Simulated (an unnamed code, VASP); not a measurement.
**One calculation of Al2GaP3, two programs**

File INCAR:

```
SYSTEM = Al2GaP3
ALGO = Normal
EDIFF = 1E-7
ENCUT = 520
GGA = PE
ISIF = 2
ISMEAR = 0
LASPH = .TRUE.
LCHARG = .FALSE.
LREAL = .FALSE.
LWAVE = .FALSE.
NBANDS = 26
NELM = 60
PREC = Accurate
SIGMA = 0.01
```

The input KPOINTS:

```
k-points
0
G
  8 8 8
  0 0 0
```

POSCAR

```
Al2GaP3
1.0
   -1.9283366982      1.9283366982      8.1717311102
    1.9283366982     -1.9283366982      8.1717311102
    1.9283366982      1.9283366982     -8.1717311102
Al P Ga
2 3 1
Direct
    0.8333289918      0.8333289918      0.0000000000
    0.1666710082      0.1666710082      0.0000000000
    0.2500000000      0.7500000000      0.5000000000
    0.5836993242      0.0836993242      0.5000000000
    0.9163006758      0.4163006758      0.5000000000
    0.5000000000      0.5000000000      0.0000000000
```

Input for the unnamed code:

```yaml
crystal:
  lattice:
    - [-1.9283366982, 1.9283366982, 8.1717311102]
    - [1.9283366982, -1.9283366982, 8.1717311102]
    - [1.9283366982, 1.9283366982, -8.1717311102]
  atoms:
    - { symbol: Al, position: [0.8333289918, 0.8333289918, 0.0] }
    - { symbol: P, position: [0.25, 0.75, 0.5] }
    - { symbol: Al, position: [0.1666710082, 0.1666710082, 0.0] }
    - { symbol: P, position: [0.5836993242, 0.0836993242, 0.5] }
    - { symbol: Ga, position: [0.5, 0.5, 0.0] }
    - { symbol: P, position: [0.9163006758, 0.4163006758, 0.5] }
kpoints:
  mp_grid: { grid: [8, 8, 8] }
hamiltonian:
  xc: pbe
scf:
  occupations: { method: fixed }
  n_extra_bands: 5
output:
  forces: true
  stress: true
  eigenvalues: true
```

Alike in both runs: task single point; functional PBE; k mesh 8 × 8 × 8; no spin polarisation.

|  | VASP | unnamed code |
| --- | --- | --- |
| version | VASP 6.6.1 | unnamed code |
| potentials or method | VASP PAW PBE potentials, release 64 (Al, P, Ga_d) | plane waves, PAW |
| plane-wave cutoff (eV) | 520 | 420 |
| occupations | gaussian, width 0.01 eV | fixed |
| valence electrons in the cell | 34 | 34 |

```csv
,VASP,unnamed code,unnamed code less VASP
gap on the k mesh at the Fermi level (eV),1.58,1.58,+0.001
pressure (GPa),2.6,2.6,+0.08
rms of the force components (eV/Å),0.003,0.005,+0.0017
```

Cost of the runs:

- unnamed code: 8.1 s of wall time on 2 threads of an Arm Neoverse V2, started by `dft run input.yaml --threads 2 --pin off --max-ram 3686MiB --backend cpu --events-out ev --progress --plain --runs-dir out`.

Each time is that of a single run on a host shared with other jobs, which can slow it. A run may also have computed things that aren't shown. The unnamed code was a development build. These times show the scale of the cost.
